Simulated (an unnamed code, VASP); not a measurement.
# One calculation of SiO2, two programs

Contents of POSCAR:

```
SiO2
1.0
    6.7984988707      3.9251151531      4.9453227949
   -6.7984988707      3.9251151531      4.9453227949
    0.0000000000     -7.8502303062      4.9453227949
Si O
12 24
Direct
    0.3329059900      0.1044842600      0.8755024800
    0.1044842600      0.8755024800      0.3329059900
    0.8755024800      0.3329059900      0.1044842600
    0.1244975200      0.8955157400      0.6670940100
    0.8955157400      0.6670940100      0.1244975200
    0.6670940100      0.1244975200      0.8955157400
    0.6670940100      0.8955157400      0.1244975200
    0.8955157400      0.1244975200      0.6670940100
    0.1244975200      0.6670940100      0.8955157400
    0.8755024800      0.1044842600      0.3329059900
    0.1044842600      0.3329059900      0.8755024800
    0.3329059900      0.8755024800      0.1044842600
    0.2626044900      0.0000000000      0.7373955100
    0.0000000000      0.7373955100      0.2626044900
    0.7373955100      0.2626044900      0.0000000000
    0.7373955100      0.0000000000      0.2626044900
    0.0000000000      0.2626044900      0.7373955100
    0.2626044900      0.7373955100      0.0000000000
    0.6806573300      0.9780322700      0.9780322700
    0.9780322700      0.9780322700      0.6806573300
    0.9780322700      0.6806573300      0.9780322700
    0.0219677300      0.0219677300      0.3193426700
    0.0219677300      0.3193426700      0.0219677300
    0.3193426700      0.0219677300      0.0219677300
    0.2504048400      0.8901700600      0.2504048400
    0.2504048400      0.2504048400      0.8901700600
    0.8901700600      0.2504048400      0.2504048400
    0.1098299400      0.7495951600      0.7495951600
    0.7495951600      0.1098299400      0.7495951600
    0.7495951600      0.7495951600      0.1098299400
    0.5000000000      0.8525608900      0.1474391100
    0.1474391100      0.5000000000      0.8525608900
    0.8525608900      0.1474391100      0.5000000000
    0.5000000000      0.1474391100      0.8525608900
    0.8525608900      0.5000000000      0.1474391100
    0.1474391100      0.8525608900      0.5000000000
```

File INCAR.step1:

```
SYSTEM = SiO2
PREC = Accurate
ENCUT = 520
ISMEAR = -1
SIGMA = 0.02
LREAL = Auto
LASPH = .TRUE.
NELM = 80
NBANDS = 120
GGA = PE
ALGO = Normal
EDIFF = 1E-4
LWAVE = .TRUE.
LCHARG = .FALSE.
LUSENCCL = .FALSE.
```

File INCAR.step2:

```
SYSTEM = SiO2
PREC = Accurate
ENCUT = 520
EDIFF = 1E-8
ISMEAR = -1
SIGMA = 0.02
LREAL = Auto
LASPH = .TRUE.
NELM = 80
ALGO = Normal
ISIF = 2
LWAVE = .FALSE.
LCHARG = .FALSE.
METAGGA = R2SCAN
LMIXTAU = .TRUE.
LEFG = .TRUE.
NBANDS = 120
ISTART = 1
LUSENCCL = .FALSE.
```

File KPOINTS:

```
Automatic mesh
0
G
  3 3 3
  0 0 0
```

Input for the unnamed code:

```yaml
crystal:
  lattice:
    - [6.7984988707, 3.9251151531, 4.9453227949]
    - [-6.7984988707, 3.9251151531, 4.9453227949]
    - [0.0, -7.8502303062, 4.9453227949]
  atoms:
    - { symbol: Si, position: [0.33290599, 0.10448426, 0.87550248] }
    - { symbol: Si, position: [0.10448426, 0.87550248, 0.33290599] }
    - { symbol: Si, position: [0.87550248, 0.33290599, 0.10448426] }
    - { symbol: Si, position: [0.12449752, 0.89551574, 0.66709401] }
    - { symbol: Si, position: [0.89551574, 0.66709401, 0.12449752] }
    - { symbol: Si, position: [0.66709401, 0.12449752, 0.89551574] }
    - { symbol: Si, position: [0.66709401, 0.89551574, 0.12449752] }
    - { symbol: Si, position: [0.89551574, 0.12449752, 0.66709401] }
    - { symbol: Si, position: [0.12449752, 0.66709401, 0.89551574] }
    - { symbol: Si, position: [0.87550248, 0.10448426, 0.33290599] }
    - { symbol: Si, position: [0.10448426, 0.33290599, 0.87550248] }
    - { symbol: Si, position: [0.33290599, 0.87550248, 0.10448426] }
    - { symbol: O, position: [0.26260449, 0.0, 0.73739551] }
    - { symbol: O, position: [0.0, 0.73739551, 0.26260449] }
    - { symbol: O, position: [0.73739551, 0.26260449, 0.0] }
    - { symbol: O, position: [0.73739551, 0.0, 0.26260449] }
    - { symbol: O, position: [0.0, 0.26260449, 0.73739551] }
    - { symbol: O, position: [0.26260449, 0.73739551, 0.0] }
    - { symbol: O, position: [0.68065733, 0.97803227, 0.97803227] }
    - { symbol: O, position: [0.97803227, 0.97803227, 0.68065733] }
    - { symbol: O, position: [0.97803227, 0.68065733, 0.97803227] }
    - { symbol: O, position: [0.02196773, 0.02196773, 0.31934267] }
    - { symbol: O, position: [0.02196773, 0.31934267, 0.02196773] }
    - { symbol: O, position: [0.31934267, 0.02196773, 0.02196773] }
    - { symbol: O, position: [0.25040484, 0.89017006, 0.25040484] }
    - { symbol: O, position: [0.25040484, 0.25040484, 0.89017006] }
    - { symbol: O, position: [0.89017006, 0.25040484, 0.25040484] }
    - { symbol: O, position: [0.10982994, 0.74959516, 0.74959516] }
    - { symbol: O, position: [0.74959516, 0.10982994, 0.74959516] }
    - { symbol: O, position: [0.74959516, 0.74959516, 0.10982994] }
    - { symbol: O, position: [0.5, 0.85256089, 0.14743911] }
    - { symbol: O, position: [0.14743911, 0.5, 0.85256089] }
    - { symbol: O, position: [0.85256089, 0.14743911, 0.5] }
    - { symbol: O, position: [0.5, 0.14743911, 0.85256089] }
    - { symbol: O, position: [0.85256089, 0.5, 0.14743911] }
    - { symbol: O, position: [0.14743911, 0.85256089, 0.5] }
kpoints:
  mp_grid: { grid: [3, 3, 3] }
scf:
  occupations: { method: fermi_dirac, width: 0.02 }
hamiltonian:
  xc: r2scan
  pseudopotentials: { kind: paw }
output:
  forces: true
  stress: true
  populations: true
  efg: { quadrupole_moments_barn: { O: -0.02558 }, contact_densities: true }
```

Alike in both runs: task electric field gradients; functional r2SCAN; k mesh 3 × 3 × 3; occupations fermi-dirac, width 0.02 eV; no spin polarisation.

```csv
,VASP,unnamed code
version,VASP 6.6.1,unnamed code
potentials or method,"VASP PAW PBE potentials, release 64 (Si, O)","plane-wave PAW, scalar-relativistic"
plane-wave cutoff (eV),520,500
valence electrons in the cell,192,192
```

VASP gave:

* gap on the k mesh at the Fermi level (eV): 6.57
* pressure (GPa): 0.2
* rms of the force components (eV/Å): 0.005
* size of Vzz on the site where it differs most (V/Å²): 89.5

Problem. Which values does the unnamed code return?

Solution. gap on the k mesh at the Fermi level (eV): 6.58; pressure (GPa): 0.1; rms of the force components (eV/Å): 0.018; size of Vzz on the site where it differs most (V/Å²): 94.9.

VASP's potentials were made for PBE, not for r2SCAN. Atom by atom the forces differ by 0.020 eV/Å (rms over components). The functional is the same, so the differences come from potentials, cutoffs and numerics.

Cost of the runs:

|  | unnamed code | VASP |
| --- | --- | --- |
| wall time | 204 s | not given |
| run on | 1 thread | 1 MPI rank |
| processor | not recorded | AMD EPYC 7R13 (Zen 3) |
| GPUs | none | 1 NVIDIA H100 GPU |
| launch command | `dft run input.yaml --threads 1 --pin off --max-ram 2560MiB --backend cpu --events-out ev --progress --plain --runs-dir out` | `mpirun -np 1 vasp_std > vasp.out` |

Each time is that of a single run on a shared host, so it is rough. A time includes anything else that the run computed. The unnamed code was a development build.
